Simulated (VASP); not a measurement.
# Cu3Ge (P-6m2) in VASP: relaxation of cell and atoms with LDA

Aim: the relaxation of cell and atoms of Cu3Ge with LDA.

All numbers are computed with VASP 6.6.1; they aren't measurements. Logs are shortened: lines on timing, memory, paths and dates and some standing lists are left out, and cuts for length are marked.

### 1 The cell of the first run

The structure is hexagonal, space group P-6m2 (No. 187). The conventional cell has a = 2.742 Å, b = 2.742 Å, c = 8.276 Å, α = 90.00°, β = 90.00°, γ = 120.00°. Within 3.4 Å of Cu (site symmetry -6m2) lie 12 Cu at 2.55 to 2.74 Å. Within 3.4 Å of Cu (site symmetry 3m) lie 9 Cu at 2.55 to 2.74 Å and 3 Ge at 2.66 Å. Within 3.5 Å of Ge (site symmetry -6m2) lie 6 Cu at 2.66 Å and 6 Ge at 2.74 Å.

### 2 Relaxation of cell and atoms, LDA

File INCAR:

```
ALGO = Normal
EDIFF = 1E-7
EDIFFG = -0.005
ENCUT = 700
GGA = CA
GGA_COMPAT = False
IBRION = 2
ISIF = 3
ISMEAR = 0
LASPH = True
LCHARG = False
LREAL = False
LWAVE = False
NELM = 120
NELMIN = 4
NSW = 70
PREC = Accurate
SIGMA = 0.1
```

File KPOINTS:

```
k-points
0
Gamma
  18 18 6
```

File POSCAR:

```
Cu3Ge
1.0
    2.7417867326      0.0000000000      0.0000000000
   -1.3708933663      2.3744569622      0.0000000000
    0.0000000000      0.0000000000      8.2756252926
Cu Ge
3 1
Direct
    0.0000000000      0.0000000000      0.5000000000
    0.6666666667      0.3333333333      0.7420282924
    0.6666666667      0.3333333333      0.2579717076
    0.0000000000      0.0000000000      0.0000000000
```

Potentials or basis: VASP PAW LDA potentials, release 64 (Cu_sv_GW, Ge_d).

Command:

```bash
cat potpaw_LDA.64/Cu_sv_GW/POTCAR potpaw_LDA.64/Ge_d/POTCAR > POTCAR
mpirun -np 1 vasp_std > vasp.out
```

OUTCAR:

```text
EDIFF = 1E-7
   EDIFFG = -0.005
   ENCUT = 700
   GGA = CA
   IBRION = 2
   ISIF = 3
   ISMEAR = 0
   LASPH = True
   LREAL = False
   NELM = 120
   NELMIN = 4
   NSW = 70
   PREC = Accurate

 ion  position               nearest neighbor table
   1  0.000  0.000  0.500-   2 2.55   3 2.55   2 2.55   3 2.55   2 2.55   3 2.55
   2  0.667  0.333  0.742-   1 2.55   1 2.55   1 2.55   4 2.66   4 2.66   4 2.66
   3  0.667  0.333  0.258-   1 2.55   1 2.55   1 2.55   4 2.66   4 2.66   4 2.66
   4  0.000  0.000  0.000-   2 2.66   3 2.66   2 2.66   3 2.66   2 2.66   3 2.66

  LATTYP: Found a hexagonal cell.
 ALAT       =     2.7417867326
 C/A-ratio  =     3.0183329703

  Lattice vectors:

 A1 = (   2.7417867326,   0.0000000000,   0.0000000000)
 A2 = (  -1.3708933663,   2.3744569622,   0.0000000000)
 A3 = (   0.0000000000,   0.0000000000,   8.2756252926)

Analysis of symmetry for initial positions (statically):
=====================================================================
 Subroutine PRICEL returns:
 Original cell was already a primitive cell.

 Routine SETGRP: Setting up the symmetry group for a
 hexagonal supercell.

 Subroutine GETGRP returns: Found 12 space group operations
 (whereof 12 operations were pure point group operations)
 out of a pool of 24 trial point group operations.

The static configuration has the point symmetry D_3h.

Analysis of symmetry for dynamics (positions and initial velocities):
=====================================================================
 Subroutine PRICEL returns:
 Original cell was already a primitive cell.

 Routine SETGRP: Setting up the symmetry group for a
 hexagonal supercell.

 Subroutine GETGRP returns: Found 12 space group operations
 (whereof 12 operations were pure point group operations)
 out of a pool of 24 trial point group operations.

The dynamic configuration has the point symmetry D_3h.

 Subroutine INISYM returns: Found 12 space group operations
 (whereof 12 operations are pure point group operations),
 and found     1 'primitive' translations

----------------------------------------------------------------------------------------

                                     Primitive cell

  volume of cell :      53.8764

  direct lattice vectors                    reciprocal lattice vectors
     2.741786733  0.000000000  0.000000000     0.364725669  0.210574463  0.000000000
    -1.370893366  2.374456962  0.000000000     0.000000000  0.421148926  0.000000000
     0.000000000  0.000000000  8.275625293     0.000000000  0.000000000  0.120836791

  length of vectors
     2.741786733  2.741786733  8.275625293     0.421148926  0.421148926  0.120836791

  position of ions in fractional coordinates (direct lattice)
     0.000000000  0.000000000  0.500000000
     0.666666667  0.333333333  0.742028292
     0.666666667  0.333333333  0.257971708
     0.000000000  0.000000000  0.000000000

  ion indices of the primitive-cell ions
   primitive index   ion index
                 1           1
                 2           2
                 3           3
                 4           4

----------------------------------------------------------------------------------------

 KPOINTS: k-points

Automatic generation of k-mesh.
 Grid dimensions read from file:
 generate k-points for:   18   18    6

 Generating k-lattice:

  Cartesian coordinates                     Fractional coordinates (reciprocal lattice)
     0.020262537  0.011698581  0.000000000     0.055555556 -0.000000000  0.000000000
     0.000000000  0.023397163  0.000000000     0.000000000  0.055555556  0.000000000
     0.000000000  0.000000000  0.020139465     0.000000000  0.000000000  0.166666667

  Length of vectors
     0.023397163  0.023397163  0.020139465

  Shift w.r.t. Gamma in fractional coordinates (k-lattice)
     0.000000000  0.000000000  0.000000000

 Subroutine IBZKPT returns following result:
 ===========================================

 Found    148 irreducible k-points:

 Following reciprocal coordinates:
            Coordinates               Weight
  0.000000  0.000000  0.000000      1.000000
  0.055556  0.000000  0.000000      6.000000
  0.111111  0.000000  0.000000      6.000000
  0.166667  0.000000  0.000000      6.000000
  0.222222  0.000000  0.000000      6.000000
  0.277778  0.000000  0.000000      6.000000
[... 16 lines left out ...]
  0.333333  0.111111  0.000000     12.000000
  0.388889  0.111111  0.000000     12.000000
 [... further k-points ...]
   k-points           NKPTS =    148   k-points in BZ     NKDIM =    148   number of bands    NBANDS=     42
   number of dos      NEDOS =    301   number of ions     NIONS =      4
   total plane-waves  NPLWV =  41472
   dimension x,y,z NGX =    24 NGY =   24 NGZ =   72
   dimension x,y,z NGXF=    48 NGYF=   48 NGZF=  144
   ions per type =               3   1
   NGX,Y,Z   is equivalent  to a cutoff of  14.55, 14.55, 14.46 a.u.
   NGXF,Y,Z  is equivalent  to a cutoff of  29.10, 29.10, 28.93 a.u.
 SYSTEM =  unknown system
   PREC   = accura    normal or accurate (medium, high low for compatibility)
   ISTART =      0    job   : 0-new  1-cont  2-samecut
   ICHARG =      2    charge: 1-file 2-atom 10-const
   ISPIN  =      1    spin polarized calculation?
   LNONCOLLINEAR =      F non collinear calculations
   LSORBIT =      F    spin-orbit coupling
   LASPH  =      T    aspherical Exc in radial PAW
   ENCUT  =  700.0 eV  51.45 Ry    7.17 a.u.   5.91  5.91 17.85*2*pi/ulx,y,z
   NELM   =    120;   NELMIN=  4; NELMDL= -5     # of ELM steps
   EDIFF  = 0.1E-06   stopping-criterion for ELM
   LREAL  =      F    real-space projection
   EDIFFG = -.5E-02   stopping-criterion for IOM
   NSW    =     70    number of steps for IOM
   IBRION =      2    ionic relax: 0-MD 1-quasi-New 2-CG
   NFREE  =      1    steps in history (QN), initial steepest desc. (CG)
   ISIF   =      3    stress and relaxation
   ISYM   =      2    0-nonsym 1-usesym 2-fastsym
   POTIM  = 0.5000    time-step for ionic-motion
   TEBEG  =    0.0;   TEEND  =   0.0 temperature during run
   PSTRESS=    0.0 pullay stress
   NELECT =      71.0000    total number of electrons
   NUPDOWN=      -1.0000    fix difference up-down
   EMIN   =  10.00;   EMAX   =-10.00  energy-range for DOS
   EFERMI =   0.00;   METHOD = LEGACY
   ISMEAR =     0;   SIGMA  =   0.10  broadening in eV -4-tet -1-fermi 0-gaus
   EFERMI_NEDOS =   21; number of points for ismear=-14 and -15
   IALGO  =     38    algorithm
   IMIX   =      4    mixing-type and parameters
     AMIX     =   0.40;   BMIX     =  1.00
     AMIX_MAG =   1.60;   BMIX_MAG =  1.00
  volume/ion in A,a.u.               =      13.47        90.89
  Fermi-wavevector in a.u.,A,eV,Ry     =   1.794849  3.391774 43.830956  3.221484
  Thomas-Fermi vector in A             =   2.856722
   LORBIT       =      0    0 simple, 1 ext, 2 COOP (PROOUT), +10 PAW based schemes
   GGA     = CA    functional components
   LHFCALC =     F    Hartree Fock is set to
   AEXX    =    0.0000 exact exchange contribution
   IVDW    =     0    specifies the selected vdW correction
   LEPSILON=     F    determine dielectric tensor
   LRPA    =     F    only Hartree local field effects (RPA)
 conjugate gradient relaxation of ions
 non-spin polarized calculation
 Gauss-broadening in eV      SIGMA  =   0.10
  energy-cutoff  :      700.00
  volume of cell :       53.88
 maximum number of plane-waves:      2288
 NGX is ok and might be reduce to    24

--------------------------------------- Ionic step        1  -------------------------------------------

 number of electron      70.9999984 magnetization

 Free energy of the ion-electron system (eV)
  ---------------------------------------------------
  ext. energy  EPLUGINS =         0.00000000
  ---------------------------------------------------
  free energy    TOTEN  =       -18.98175124 eV

  energy without entropy =      -18.97307023  energy(sigma->0) =      -18.97741073

------------------------ aborting loop because EDIFF is reached ----------------------------------------

  FORCE on cell =-STRESS in cart. coord.  units (eV):
  Direction    XX          YY          ZZ          XY          YZ          ZX
  --------------------------------------------------------------------------------------
  -------------------------------------------------------------------------------------
  Total       -4.4695359     -4.4695359     -4.9433061      0.0000000      0.0000000      0.0000000
  in kB     -132.9150692   -132.9150692   -147.0040472      0.0000000      0.0000000      0.0000000
  external PRESSURE =    -137.6113952 kB  Pullay stress =       0.0000000 kB
[... 251 lines left out ...]
  energy  without entropy=      -19.2292300034  energy(sigma->0) =      -19.23308668

--------------------------------------- Ionic step        8  -------------------------------------------

 number of electron      70.9999991 magnetization

 Free energy of the ion-electron system (eV)
  ---------------------------------------------------
  ext. energy  EPLUGINS =         0.00000000
  ---------------------------------------------------
  free energy    TOTEN  =       -19.23698117 eV

  energy without entropy =      -19.22927231  energy(sigma->0) =      -19.23312674

 E-fermi :   8.5107     XC(G=0): -13.7560

 val. band max:        8.5074311176   @ k =   0.3889   0.1111   0.1667
 cond. band min:       8.5352578680   @ k =   0.2778   0.2778   0.0000
 fundamental gap:      0.0278267503
 Fermi energy:         8.5107133907

 k-point     1 :       0.0000    0.0000    0.0000
  band No.  band energies     occupation
      1    -103.4115      2.00000
      2    -103.4113      2.00000
      3    -102.9714      2.00000
      4     -61.4576      2.00000
      5     -61.4520      2.00000
      6     -61.3177      2.00000
[... 1069 lines left out ...]
     41      15.0047      0.00000
     42      17.4965      0.00000

 [... further k-points ...]
[... 5 lines left out ...]
  --------------------------------------------------------------------------------------
  -------------------------------------------------------------------------------------
  Total        0.0144301      0.0144301     -0.0096770      0.0000000      0.0000000      0.0000000
  in kB        0.4769123      0.4769123     -0.3198245      0.0000000      0.0000000      0.0000000
  external PRESSURE =       0.2113333 kB  Pullay stress =       0.0000000 kB
[... 19 lines left out ...]
  FREE ENERGIE OF THE ION-ELECTRON SYSTEM (eV)
  ---------------------------------------------------
  free  energy   TOTEN  =       -19.2369811664 eV

  energy  without entropy=      -19.2292723132  energy(sigma->0) =      -19.23312674

 reached required accuracy - stopping structural energy minimisation
```

Run time: 58 min. Hardware: 1 thread of Intel Xeon Platinum 8259CL at 2.50GHz (Skylake/Cascade Lake), shared host; peak memory 0.56 GiB.

Results:

```
Free energy                           : -19.2370 eV
Relaxed volume                        : 12.12 Å³/atom
Relaxed cell                          : a = 2.648 Å, b = 2.648 Å, c = 7.986 Å, α = 90.00°, β = 90.00°, γ = 120.00°
Space group after relaxing (to 0.1 Å) : P-6m2 (No. 187)
Energy gained by relaxing             : 63.8 meV/atom
Ionic steps                           : 8
Pressure after relaxing               : 0.0 GPa
Band gap on the k mesh                : zero (an odd number of electrons rules out a gap without spin polarisation)
```

The path:
| step | energy change (eV) | largest force (eV/Å) | pressure (GPa) | volume (Å³) |
| --- | --- | --- | --- | --- |
| 1 | 0.0000 | 0.1179 | -13.76 | 53.88 |
| 2 | -0.1286 | 0.1809 | 13.52 | 45.35 |
| 3 | -0.2550 | 0.0389 | -0.18 | 48.57 |
| 4 | -0.2549 | 0.0408 | 0.13 | 48.46 |
| 5 | -0.2552 | 0.0241 | 0.00 | 48.53 |
| 6 | -0.2552 | 0.0038 | -0.25 | 48.57 |
| 7 | -0.2552 | 0.0207 | -0.18 | 48.55 |
| 8 | -0.2552 | 0.0002 | 0.02 | 48.48 |

Final structure:
```
CELL_PARAMETERS angstrom
2.64758 0.00000 0.00000
-1.32379 2.29287 0.00000
0.00000 0.00000 7.98567
ATOMIC_POSITIONS crystal
Cu 0.00000 0.00000 0.50000
Cu 0.66667 0.33333 0.74215
Cu 0.66667 0.33333 0.25785
Ge 0.00000 0.00000 0.00000
```

The gap in the log of VASP goes by the Fermi energy; the results here count the filled bands.